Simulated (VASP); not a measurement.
A run of VASP 6.6.1 is set up as follows.

The input INCAR:

```
PREC = Accurate
ENCUT = 500
EDIFF = 1E-6
ISMEAR = 1
SIGMA = 0.01
LREAL = F
LASPH = T
NELM = 120
ALGO = Normal
ISIF = 2
LWAVE = F
LCHARG = F
NBANDS = 22
GGA_COMPAT = F
```

File KPOINTS:

```
regular mesh
0
Gamma
  5 5 2
```

Contents of POSCAR:

```
PdPtAu
1.0
    2.8495180000      0.0000000000      0.0000000000
   -1.4247590000      2.4677550000      0.0000000000
    0.0000000000      0.0000000000      6.9863810000
Pd Pt Au
1 1 1
Direct
    0.0000000000      0.0000000000      0.3379550000
    0.6666666667      0.3333333333      0.6590910000
    0.3333333333      0.6666666667      0.0029540000
```

Potentials or basis: VASP PAW LDA potentials, release 64 (Pd, Pt, Au).

The run is started by

```bash
$ cat potpaw_LDA.64/Pd/POTCAR potpaw_LDA.64/Pt/POTCAR potpaw_LDA.64/Au/POTCAR > POTCAR
$ mpirun -np 1 vasp_std > vasp.out
```

Question: Estimate the largest force.

Answer: 0.074 eV/Å.

Question: Estimate the pressure.

Answer: -13.1 GPa.

Forces on the atoms (eV/Å):
```
Pd   0.000  0.000  0.074
Pt   0.000  0.000 -0.050
Au   0.000  0.000 -0.024
```

Caveat: the k points lie up to 0.51 Å⁻¹ apart.

The LDA single point behind this (3 atoms in its input) took 52 s (wall time) on one MPI rank of AMD EPYC 7R13 (Zen 3). The host was shared with other jobs.
